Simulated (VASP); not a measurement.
A run of VASP 6.6.1:

INCAR

```
PREC     = Accurate       # precision mode
ENCUT    = 500            # plane-wave cutoff, eV
EDIFF    = 1E-6           # SCF threshold, eV
ISMEAR   = -1             # smearing method
SIGMA    = 0.03           # smearing width, eV
LREAL    = F              # projectors in reciprocal space
LASPH    = T              # aspherical terms in the spheres
NELM     = 200            # most SCF steps
ALGO     = Normal         # electronic algorithm
ISIF     = 2              # what is computed and relaxed
LWAVE    = F              # write WAVECAR
LCHARG   = F              # write CHGCAR
ISPIN    = 2              # spin polarisation
MAGMOM   = 4 0            # initial moments
LORBIT   = 11             # projections on sites
LMAXMIX  = 4              # l up to which the mixer works
NBANDS   = 24             # bands
GGA_COMPAT= F
```

Contents of KPOINTS:

```
regular mesh
0
Gamma
  12 12 12
```

File POSCAR:

```
MnZn
1.0
    3.0700000000      0.0000000000      0.0000000000
    0.0000000000      3.0700000000      0.0000000000
    0.0000000000      0.0000000000      3.0700000000
Mn Zn
1 1
Direct
    0.0000000000      0.0000000000      0.0000000000
    0.5000000000      0.5000000000      0.5000000000
```

Potentials or basis: VASP PAW LDA potentials, release 64 (Mn_pv, Zn).

The run is started by

```sh
$ cat potpaw_LDA.64/Mn_pv/POTCAR potpaw_LDA.64/Zn/POTCAR > POTCAR
$ mpirun -np 1 vasp_std > vasp.out
```

Hardware: 1 thread of Intel Xeon 8481C, on a shared host.

Question: How long does it take, and how much memory?

Answer: It took 49 s on 1 thread of Intel Xeon 8481C, with other jobs on the host, peak memory 0.2 GiB. Counts: scf iterations 14, k points 84.
